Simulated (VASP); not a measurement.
Write the native input for VASP 6.6.1 that does the following.

```
Task                   : relaxation of cell and atoms
Functional             : r2SCAN
Potentials or basis    : VASP PAW PBE potentials, release 64 (Pb_d, F)
Cutoff                 : 660 eV
k mesh                 : 8 × 8 × 8
Occupations            : fermi-dirac, width 0.05 eV
Spin                   : no spin polarisation
Target pressure        : 2 GPa
Dipole correction      : no
Further INCAR settings : ALGO = Normal; EDIFF = 1e-07; IBRION = 2; EDIFFG = -0.01; NSW = 60; ISIF = 3
```

The system is PbF2.

```
CELL_PARAMETERS angstrom
0.00000 2.96366 2.96366
2.96366 0.00000 2.96366
2.96366 2.96366 0.00000
ATOMIC_POSITIONS crystal
Pb 0.00000 0.00000 0.00000
F 0.75000 0.75000 0.75000
F 0.25000 0.25000 0.25000
```

One way to write it, as run:

POSCAR

```
PbF2
1.0
    0.0000000000      2.9636600000      2.9636600000
    2.9636600000      0.0000000000      2.9636600000
    2.9636600000      2.9636600000      0.0000000000
Pb F
1 2
Direct
    0.0000000000      0.0000000000      0.0000000000
    0.7500000000      0.7500000000      0.7500000000
    0.2500000000      0.2500000000      0.2500000000
```

INCAR.step1

```
PREC     = Accurate       # precision mode
ENCUT    = 660            # plane-wave cutoff, eV
ISMEAR   = -1             # smearing method
SIGMA    = 0.05           # smearing width, eV
LREAL    = False          # projectors in reciprocal space
LASPH    = True           # aspherical terms in the spheres
NELM     = 120            # most SCF steps
GGA      = PE             # functional
ALGO     = Normal         # electronic algorithm
EDIFF    = 1E-5           # SCF threshold, eV
LWAVE    = True           # write WAVECAR
LCHARG   = False          # write CHGCAR
GGA_COMPAT= False        
IBRION   = 2              # ionic algorithm
ISIF     = 3              # what is computed and relaxed
EDIFFG   = -0.005         # ionic threshold
NELMIN   = 4            
NSW      = 100            # ionic steps
```

INCAR.step2

```
PREC     = Accurate       # precision mode
ENCUT    = 660            # plane-wave cutoff, eV
EDIFF    = 1E-7           # SCF threshold, eV
ISMEAR   = -1             # smearing method
SIGMA    = 0.05           # smearing width, eV
LREAL    = False          # projectors in reciprocal space
LASPH    = True           # aspherical terms in the spheres
NELM     = 120            # most SCF steps
ALGO     = Normal         # electronic algorithm
ISIF     = 3              # what is computed and relaxed
LWAVE    = False          # write WAVECAR
LCHARG   = False          # write CHGCAR
METAGGA  = R2SCAN         # meta-GGA
LMIXTAU  = True         
IBRION   = 2              # ionic algorithm
NSW      = 60             # ionic steps
EDIFFG   = -0.01          # ionic threshold
PSTRESS  = 20.0         
ISTART   = 1            
GGA_COMPAT= False        
NELMIN   = 4
```

KPOINTS

```
regular mesh
0
Gamma
  8 8 8
```

Potentials or basis: VASP PAW PBE potentials, release 64 (Pb_d, F).

Launch:

```console
$ cat potpaw_PBE.64/Pb_d/POTCAR potpaw_PBE.64/F/POTCAR > POTCAR
$ cp INCAR.step1 INCAR
$ mpirun -np 1 vasp_std > vasp.out
$ cp INCAR.step2 INCAR
$ mpirun -np 1 vasp_std > vasp.out
```

Results of the run:

The relaxed volume is 16.85 Å³/atom. The relaxed cell is a = 4.151 Å, b = 4.151 Å, c = 4.151 Å, α = 60.00°, β = 60.00°, γ = 60.00°. The space group after relaxing (to 0.1 Å) is Fm-3m (No. 225) and the energy change on relaxing (the run minimises the enthalpy) is +2.4 meV/atom. The ionic steps are 3. The pressure after relaxing is 2.0 GPa. The band gap on the k mesh is 4.92 eV (least direct gap 5.07 eV).

Caveat: the cell is relaxed towards a set pressure, so the run minimises the enthalpy, not the energy; the PAW data sets were made with another functional, which shifts forces and pressure a little; spin-orbit coupling is left out, which moves the levels of the heavy elements.

It took 17 min on 1 thread of Oxide Virtual Turin-like Processor (shared host), peak memory 0.2 GiB.
